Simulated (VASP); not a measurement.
# Si (Fd-3m) in VASP: vibrations by perturbation theory with LDA

Aim: the vibrations by perturbation theory of Si with LDA.

All numbers are computed with VASP 6.6.1; they aren't measurements. Logs are shortened: lines on timing, memory, paths and dates and some standing lists are left out, and cuts for length are marked.

**1. The cell of the first run**

The structure is cubic, space group Fd-3m (No. 227). The conventional cell has a = 5.402 Å, b = 5.402 Å, c = 5.402 Å, α = 90.00°, β = 90.00°, γ = 90.00°. Within 3.1 Å of Si (site symmetry -43m) lie 4 Si at 2.34 Å.

**2. Vibrations by perturbation theory, LDA**

Contents of INCAR:

```
PREC     = Accurate       # precision mode
ENCUT    = 500            # plane-wave cutoff, eV
EDIFF    = 1E-8           # SCF threshold, eV
ISMEAR   = 0              # smearing method
SIGMA    = 0.01           # smearing width, eV
LREAL    = F              # projectors in reciprocal space
LASPH    = T              # aspherical terms in the spheres
NELM     = 120            # most SCF steps
ALGO     = Normal         # electronic algorithm
ISIF     = 2              # what is computed and relaxed
LWAVE    = F              # write WAVECAR
LCHARG   = F              # write CHGCAR
GGA      = CA             # functional
NBANDS   = 11             # bands
IBRION   = 8              # ionic algorithm
NSW      = 1              # ionic steps
GGA_COMPAT= F
```

Contents of KPOINTS:

```
Automatic mesh
0
Gamma
  10 10 10
```

Contents of POSCAR:

```
Si
1.0
    0.0000000000      2.7009735159      2.7009735159
    2.7009735159      0.0000000000      2.7009735159
    2.7009735159      2.7009735159      0.0000000000
Si
2
Direct
    0.0000000000      0.0000000000      0.0000000000
    0.2500000000      0.2500000000      0.2500000000
```

Potentials or basis: VASP PAW LDA potentials, release 64 (Si).

The run is started by

```sh
cat potpaw_LDA.64/Si/POTCAR > POTCAR
mpirun -np 1 vasp_std > vasp.out
```

OUTCAR:

```text
PREC = Accurate
   ENCUT = 500
   EDIFF = 1E-8
   ISMEAR = 0
   LREAL = F
   LASPH = T
   NELM = 120
   ISIF = 2
   GGA = CA
   IBRION = 8
   NSW = 1

 ion  position               nearest neighbor table
   1  0.000  0.000  0.000-   2 2.34   2 2.34   2 2.34   2 2.34
   2  0.250  0.250  0.250-   1 2.34   1 2.34   1 2.34   1 2.34

  LATTYP: Found a face centered cubic cell.
 ALAT       =     5.4019470318

  Lattice vectors:

 A1 = (   0.0000000000,   2.7009735159,   2.7009735159)
 A2 = (   2.7009735159,   0.0000000000,   2.7009735159)
 A3 = (   2.7009735159,   2.7009735159,   0.0000000000)

Analysis of symmetry for initial positions (statically):
=====================================================================
 Subroutine PRICEL returns:
 Original cell was already a primitive cell.

 Routine SETGRP: Setting up the symmetry group for a
 face centered cubic supercell.

 Subroutine GETGRP returns: Found 48 space group operations
 (whereof 24 operations were pure point group operations)
 out of a pool of 48 trial point group operations.

The static configuration has the point symmetry T_d .
 The point group associated with its full space group is O_h .

Analysis of symmetry for dynamics (positions and initial velocities):
=====================================================================
 Subroutine PRICEL returns:
 Original cell was already a primitive cell.

 Routine SETGRP: Setting up the symmetry group for a
 face centered cubic supercell.

 Subroutine GETGRP returns: Found 48 space group operations
 (whereof 24 operations were pure point group operations)
 out of a pool of 48 trial point group operations.

The dynamic configuration has the point symmetry T_d .
 The point group associated with its full space group is O_h .

 Subroutine INISYM returns: Found 48 space group operations
 (whereof 24 operations are pure point group operations),
 and found     1 'primitive' translations

----------------------------------------------------------------------------------------

                                     Primitive cell

  volume of cell :      39.4086

  direct lattice vectors                    reciprocal lattice vectors
     0.000000000  2.700973516  2.700973516    -0.185118439  0.185118439  0.185118439
     2.700973516  0.000000000  2.700973516     0.185118439 -0.185118439  0.185118439
     2.700973516  2.700973516  0.000000000     0.185118439  0.185118439 -0.185118439

  length of vectors
     3.819753378  3.819753378  3.819753378     0.320634541  0.320634541  0.320634541

  position of ions in fractional coordinates (direct lattice)
     0.000000000  0.000000000  0.000000000
     0.250000000  0.250000000  0.250000000

  ion indices of the primitive-cell ions
   primitive index   ion index
                 1           1
                 2           2

----------------------------------------------------------------------------------------

 KPOINTS: Automatic mesh

Automatic generation of k-mesh.
 Grid dimensions read from file:
 generate k-points for:   10   10   10

 Generating k-lattice:

  Cartesian coordinates                     Fractional coordinates (reciprocal lattice)
    -0.018511844  0.018511844  0.018511844     0.100000000  0.000000000  0.000000000
     0.018511844 -0.018511844  0.018511844     0.000000000  0.100000000  0.000000000
     0.018511844  0.018511844 -0.018511844     0.000000000  0.000000000  0.100000000

  Length of vectors
     0.032063454  0.032063454  0.032063454

  Shift w.r.t. Gamma in fractional coordinates (k-lattice)
     0.000000000  0.000000000  0.000000000

 Subroutine IBZKPT returns following result:
[... 75 lines left out ...]
   LHFCALC =     F    Hartree Fock is set to
   AEXX    =    0.0000 exact exchange contribution
   IVDW    =     0    specifies the selected vdW correction
   LEPSILON=     F    determine dielectric tensor
   LRPA    =     F    only Hartree local field effects (RPA)
 non-spin polarized calculation
 Gauss-broadening in eV      SIGMA  =   0.01
  energy-cutoff  :      500.00
  volume of cell :       39.41
 maximum number of plane-waves:      1012
   NGX = 13   NGY = 13   NGZ = 13

--------------------------------------- Ionic step        1  -------------------------------------------

 number of electron       8.0000001 magnetization

 Free energy of the ion-electron system (eV)
  ---------------------------------------------------
  ext. energy  EPLUGINS =         0.00000000
  ---------------------------------------------------
  free energy    TOTEN  =       -11.91904441 eV

  energy without entropy =      -11.91904441  energy(sigma->0) =      -11.91904441

 E-fermi :   6.0019     XC(G=0):  -9.6656

 val. band max:        5.9335297189   @ k =   0.0000   0.0000   0.0000
 cond. band min:       6.3860269312   @ k =   0.4000   0.4000   0.0000
 fundamental gap:      0.4524972123
 Fermi energy:         6.0018687188

 k-point     1 :       0.0000    0.0000    0.0000
  band No.  band energies     occupation
      1      -6.1331      2.00000
      2       5.9335      2.00000
      3       5.9335      2.00000
      4       5.9335      2.00000
      5       8.4643      0.00000
      6       8.4643      0.00000
      7       8.4643      0.00000
      8       9.3258      0.00000
      9      13.6694      0.00000
     10      13.6694      0.00000
     11      13.6789      0.00000
[... 309 lines left out ...]
 k-point    24 :       0.4000    0.3000    0.0000
  band No.  band energies     occupation
      1      -3.9401      2.00000
      2       0.4912      2.00000
      3       3.0192      2.00000
      4       3.4615      2.00000
      5       6.8710      0.00000
      6       8.0653      0.00000
      7      12.8833      0.00000
      8      12.9985      0.00000
      9      16.4392      0.00000
     10      16.7244      0.00000
     11      18.0320      0.00000

 [... further k-points ...]

------------------------ aborting loop because EDIFF is reached ----------------------------------------

  FORCE on cell =-STRESS in cart. coord.  units (eV):
  Direction    XX          YY          ZZ          XY          YZ          ZX
  --------------------------------------------------------------------------------------
  -------------------------------------------------------------------------------------
  Total        0.0115914      0.0115914      0.0115914     -0.0000000     -0.0000000      0.0000000
  in kB        0.4712552      0.4712552      0.4712552     -0.0000000     -0.0000000      0.0000000
  external PRESSURE =       0.4712552 kB  Pullay stress =       0.0000000 kB

 VOLUME and BASIS-vectors are now :
 -----------------------------------------------------------------------------
  energy-cutoff  :      500.00
  volume of cell :       39.41
      direct lattice vectors                 reciprocal lattice vectors
     0.000000000  2.700973516  2.700973516    -0.185118439  0.185118439  0.185118439
     2.700973516  0.000000000  2.700973516     0.185118439 -0.185118439  0.185118439
     2.700973516  2.700973516  0.000000000     0.185118439  0.185118439 -0.185118439

 POSITION                                       TOTAL-FORCE (eV/Angst)
 -----------------------------------------------------------------------------------
      0.00000      0.00000      0.00000        -0.000000     -0.000000     -0.000000
      1.35049      1.35049      1.35049         0.000000      0.000000      0.000000
 -----------------------------------------------------------------------------------
    total drift:                                0.000000      0.000000     -0.000000

  FREE ENERGIE OF THE ION-ELECTRON SYSTEM (eV)
  ---------------------------------------------------
  free  energy   TOTEN  =       -11.9190444078 eV

  energy  without entropy=      -11.9190444078  energy(sigma->0) =      -11.91904441

[... ionic steps 2 to 3 ...]

--------------------------------------- Ionic step        4  -------------------------------------------

 Free energy of the ion-electron system (eV)
  ---------------------------------------------------
  ---------------------------------------------------
  free energy    TOTEN  =        -0.01772305 eV

  energy without entropy =       -0.01772305

------------------------ aborting loop because EDIFF is reached ----------------------------------------

 INTERNAL STRAIN TENSOR  FOR ION    1  DIRECTION 1   (eV/Angst):
 -----------------------------------------------------------------------------
    -0.00899  0.00000  0.00000
     0.00000  0.00537  9.64981
     0.00000  9.64981  0.00537

 INTERNAL STRAIN TENSOR FOR ION    2 for displacements in x,y,z  (eV/Angst):
          X           Y           Z          XY          YZ          ZX
  --------------------------------------------------------------------------------
  x     0.00000    -0.00000    -0.00000     0.00000    -9.64981     0.00000
  y     0.00000     0.00000     0.00000     0.00000     0.00000    -9.64981
  z    -0.00000    -0.00000     0.00000    -9.64981     0.00000     0.00000

 SECOND DERIVATIVES (NOT SYMMETRIZED)
 ------------------------------------
               1X          1Y          1Z          2X          2Y          2Z
  1X   -13.596381    0.000000    0.000000   13.596381    0.000000    0.000000
  1Y     0.000000  -13.596381    0.000000    0.000000   13.596381    0.000000
  1Z     0.000000    0.000000  -13.596381    0.000000    0.000000   13.596381
  2X    13.596381    0.000000    0.000000  -13.596381    0.000000    0.000000
  2Y     0.000000   13.596381    0.000000    0.000000  -13.596381    0.000000
  2Z     0.000000    0.000000   13.596381    0.000000    0.000000  -13.596381

 Eigenvectors and eigenvalues of the dynamical matrix
 ----------------------------------------------------

   1 f  =   15.382969 THz    96.654045 2PiTHz  513.120613 cm-1    63.618819 meV
             X         Y         Z           dx          dy          dz
      0.000000  0.000000  0.000000     0.000000   -0.707107    0.000000
      1.350487  1.350487  1.350487     0.000000    0.707107    0.000000
[... 21 lines left out ...]
   6 f  =    0.000000 THz     0.000000 2PiTHz    0.000000 cm-1     0.000000 meV
             X         Y         Z           dx          dy          dz
      0.000000  0.000000  0.000000     0.000000    0.000000    0.707107
      1.350487  1.350487  1.350487     0.000000    0.000000    0.707107

--------------------------------------------------------------------------------------------------------

 ELASTIC MODULI CONTR FROM IONIC RELAXATION (kBar)
 Direction    XX          YY          ZZ          XY          YZ          ZX
 --------------------------------------------------------------------------------
 XX          -0.0000      0.0000      0.0000     -0.0000      0.0000      0.0000
 YY           0.0000     -0.0000     -0.0000     -0.0000     -0.0000      0.0000
 ZZ           0.0000     -0.0000     -0.0000      0.0000     -0.0000      0.0000
 XY          -0.0000     -0.0000      0.0000   -278.4414      0.0000      0.0000
 YZ           0.0000     -0.0000     -0.0000      0.0000   -278.4414      0.0000
 ZX           0.0000      0.0000      0.0000      0.0000      0.0000   -278.4414
 --------------------------------------------------------------------------------
```

Run time: 74 s. Hardware: 1 thread of Intel Xeon 8481C, shared host; peak memory 0.24 GiB.

Results:

```
Highest phonon frequency at Γ : 513 cm⁻¹
```

Phonon frequencies in cm⁻¹ (negative: imaginary):
| q point | frequencies |
| --- | --- |
| (0.000, 0.000, 0.000) | 0 0 0 513 513 513 |
